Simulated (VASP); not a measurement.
Input of a VASP 6.6.1 run:

Contents of INCAR:

```
SYSTEM = Cu
ALGO = Normal
EDIFF = 1E-7
ENCUT = 520
GGA = PS
ISIF = 2
ISMEAR = -1
LASPH = .TRUE.
LCHARG = .FALSE.
LREAL = Auto
LWAVE = .FALSE.
NBANDS = 120
NELM = 60
PREC = Accurate
SIGMA = 0.05
```

File KPOINTS:

```
k-points
0
G
  1 2 1
  0 0 0
```

The input POSCAR:

```
Cu
1.0
   10.8300000000      0.0000000000      0.0000000000
    0.0000000000      5.1053110000      0.0000000000
    0.0000000000      0.0000000000     15.5526550000
Cu
19
Direct
    0.0000000000      0.0000000000      0.0642977035
    0.3333333333      0.0000000000      0.0642977035
    0.6666666667      0.0000000000      0.0642977035
    0.0000000000      0.5000087164      0.0642977035
    0.3333333333      0.5000087164      0.0642977035
    0.6666666667      0.5000087164      0.0642977035
    0.1617266851      0.2674665657      0.1255541256
    0.4898522622      0.2405338284      0.1323761120
    0.8557433056      0.2197123740      0.1685692893
    0.1682363804      0.7640083043      0.1156908579
    0.5051892890      0.7670247709      0.1533307336
    0.8593167128      0.6667566383      0.1368962405
    0.0459741459     -0.0100091846      0.2304751182
    0.3030747922      0.0455016355      0.2106328469
    0.6792243767     -0.0409377607      0.2075979953
    0.0628162512      0.5164229956      0.2420808537
    0.3022160665      0.5272940277      0.2131083085
    0.6813665743      0.4383082637      0.2304429694
    0.8890027701      0.6976852145      0.2815403544
```

Potentials or basis: VASP PAW PBE potentials, release 64 (Cu).

The run is started by

```bash
$ cat potpaw_PBE.64/Cu/POTCAR > POTCAR
$ mpirun -np 1 vasp_std > vasp.out
```

Task: What does it give for the band gap on the k mesh?

Result: Zero (an odd number of electrons rules out a gap without spin polarisation).

Task: Estimate the largest force.

Result: 3.297 eV/Å.

Forces on the atoms (eV/Å):
```
Cu  -0.662  0.113  0.153
Cu   0.421 -0.188 -0.876
Cu   0.202 -0.008 -0.540
Cu   1.319 -1.012 -1.434
Cu   0.477  0.235 -0.566
Cu   0.047  0.112  0.714
Cu  -0.254 -0.152 -0.035
Cu   0.831  0.528  0.568
Cu   0.545 -0.536 -0.147
Cu  -0.312 -0.267  0.402
Cu  -0.955 -0.948 -0.447
Cu  -2.497  1.982  0.839
Cu   0.287  0.305 -0.281
Cu   0.213 -0.616  0.796
Cu   0.726 -0.377  1.289
Cu   1.219 -0.769 -0.865
Cu   0.209  0.302  0.463
Cu  -0.007  0.807 -0.512
Cu  -1.809  0.488  0.480
```

Caveat: the k points lie up to 0.62 Å⁻¹ apart, too coarse for converged energies and pressures of a metal; the atoms stand as in a frame of molecular dynamics; there is no dipole correction, which matters where the two faces differ; the PAW data sets were made with another functional, which shifts forces and pressure a little.

Time and hardware: the PBEsol single point behind this (19 atoms in its input) needed 11 min (wall time) on one MPI rank of AMD EPYC 7R13 (Zen 3). The host was shared, so the time is rough.
